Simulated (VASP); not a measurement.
Write the native input for VASP 6.6.1 that does the following.

```
Task                   : single point
Functional             : r2SCAN
Potentials or basis    : VASP PAW PBE potentials, release 64 (As, Al)
Cutoff                 : 550 eV
k mesh                 : 8 × 8 × 8
Occupations            : fermi-dirac, width 0.05 eV
Spin                   : no spin polarisation
Dipole correction      : no
Further INCAR settings : ALGO = Normal; EDIFF = 1e-06; NBANDS = 11
```

The system is AlAs.

```xyz
2
Lattice="0.0000 2.8491 2.8491 2.8491 0.0000 2.8491 2.8491 2.8491 0.0000" Properties=species:S:1:pos:R:3 pbc="T T T"
As    4.2737    4.2737    4.2737
Al    0.0000    0.0000    0.0000
```

One way to write it, as run:

POSCAR

```
AlAs
1.0
    0.0000000000      2.8491449171      2.8491449171
    2.8491449171      0.0000000000      2.8491449171
    2.8491449171      2.8491449171      0.0000000000
As Al
1 1
Direct
    0.7500000000      0.7500000000      0.7500000000
    0.0000000000      0.0000000000      0.0000000000
```

INCAR.step1

```
SYSTEM = AlAs
  PREC = Accurate
  ENCUT = 550
  ISMEAR = -1
  SIGMA = 0.05
  LREAL = .False.
  LASPH = .True.
  NELM = 120
  NBANDS = 11
  GGA = PE
  ALGO = Normal
  EDIFF = 1E-5
  LWAVE = .True.
  LCHARG = .False.
  GGA_COMPAT = .False.
```

INCAR.step2

```
SYSTEM = AlAs
  PREC = Accurate
  ENCUT = 550
  EDIFF = 1E-6
  ISMEAR = -1
  SIGMA = 0.05
  LREAL = .False.
  LASPH = .True.
  NELM = 120
  ALGO = Normal
  ISIF = 2
  LWAVE = .False.
  LCHARG = .False.
  METAGGA = R2SCAN
  LMIXTAU = .True.
  NBANDS = 11
  ISTART = 1
  GGA_COMPAT = .False.
```

KPOINTS

```
Automatic mesh
0
Gamma
  8 8 8
  0 0 0
```

Potentials or basis: VASP PAW PBE potentials, release 64 (As, Al).

Command:

```console
$ cat potpaw_PBE.64/As/POTCAR potpaw_PBE.64/Al/POTCAR > POTCAR
$ cp INCAR.step1 INCAR
$ mpirun -np 1 vasp_std > vasp.out
$ cp INCAR.step2 INCAR
$ mpirun -np 1 vasp_std > vasp.out
```

Results of the run:

The pressure is -0.8 GPa and the band gap on the k mesh is 1.82 eV, indirect (least direct gap 2.54 eV).

Caveat: the PAW data sets were made with another functional, which shifts forces and pressure a little.

Wall time 27 s on 1 thread of Intel(R) Xeon(R) 6975P-C (Granite Rapids), on a shared host, peak memory 0.18 GiB.
